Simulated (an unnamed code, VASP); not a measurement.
## NaF: VASP beside the unnamed code

File INCAR:

```
SYSTEM = NaF
  ALGO = Normal
  EDIFF = 1E-6
  EDIFFG = -0.01
  ENCUT = 600
  GGA = PE
  IBRION = 2
  ISIF = 3
  ISMEAR = 0
  LASPH = .True.
  LCHARG = .False.
  LREAL = .False.
  LWAVE = .False.
  NELM = 80
  NSW = 65
  PREC = Accurate
  SIGMA = 0.02
```

Contents of KPOINTS:

```
k-points
0
Gamma
  9 9 3
  0 0 0
```

POSCAR

```
NaF
1.0
    3.3230944552      0.0000000000      0.0000000000
   -1.6615472276      2.8778842174      0.0000000000
    0.0000000000      0.0000000000     10.8531223873
Na F
4 4
Direct
    0.0000000000      0.0000000000      0.0000000000
    0.3333333333      0.6666666667      0.2500000000
    0.0000000000      0.0000000000      0.5000000000
    0.6666666667      0.3333333333      0.7500000000
    0.6666666667      0.3333333333      0.1250000000
    0.6666666667      0.3333333333      0.3750000000
    0.3333333333      0.6666666667      0.6250000000
    0.3333333333      0.6666666667      0.8750000000
```

Input for the unnamed code:

```yaml
crystal:
  lattice:
    - [3.3230944552, 0.0, 0.0]
    - [-1.6615472276, 2.8778842174, 0.0]
    - [0.0, 0.0, 10.8531223873]
  atoms:
    - { symbol: Na, position: [0.0, 0.0, 0.0] }
    - { symbol: F, position: [0.6666666667, 0.3333333333, 0.125] }
    - { symbol: Na, position: [0.3333333333, 0.6666666667, 0.25] }
    - { symbol: F, position: [0.6666666667, 0.3333333333, 0.375] }
    - { symbol: Na, position: [0.0, 0.0, 0.5] }
    - { symbol: F, position: [0.3333333333, 0.6666666667, 0.625] }
    - { symbol: Na, position: [0.6666666667, 0.3333333333, 0.75] }
    - { symbol: F, position: [0.3333333333, 0.6666666667, 0.875] }
basis:
  ecutwfc: 420
kpoints:
  mp_grid: { grid: [9, 9, 3] }
hamiltonian:
  xc: pbe
scf:
  occupations: { method: gaussian, width: 0.02 }
output:
  forces: true
  stress: true
  eigenvalues: true
  populations: true
  write_density: true
  write_potential: true
  elf: true
  volumetric_format: npy
relax:
  adjacent_minimum: "off"
  f_tol: 0.01
  max_steps: 45
  cell: { stress_tol: 0.05 }
```

Alike in both runs: task relaxation of cell and atoms; functional PBE; k mesh 9 × 9 × 3; occupations gaussian, width 0.02 eV; no spin polarisation.

|  | VASP | unnamed code |
| --- | --- | --- |
| version | VASP 6.6.1 | unnamed code |
| potentials or method | VASP PAW PBE potentials, release 64 (Na_pv, F) | scalar-relativistic, plane waves, PAW |
| plane-wave cutoff (eV) | 600 | 420 |
| valence electrons in the cell | 56 | 64 |

|  | VASP | unnamed code | unnamed code less VASP |
| --- | --- | --- | --- |
| gap on the k mesh at the Fermi level, each at its own relaxed structure (eV) | 5.81 | 5.80 | -0.015 |
| relaxed volume (Å³/atom) | 13.02 | 13.09 | +0.075 |

VASP's potentials hold 56 valence electrons a cell and the unnamed code's 64, so a difference there can come from the potentials and not from the codes.

How long it took:

- unnamed code: 37 s of wall time on 1 thread of an Arm Neoverse V2, started by `dft run input.yaml --threads 1 --pin off --max-ram 2560MiB --backend cpu --events-out ev --progress --plain --runs-dir out`.

Each run was timed once on a host shared with other jobs, which can slow it. The unnamed code's time covers its whole relaxation, of 9 steps. The unnamed code was a development build. These times show the scale of the cost.
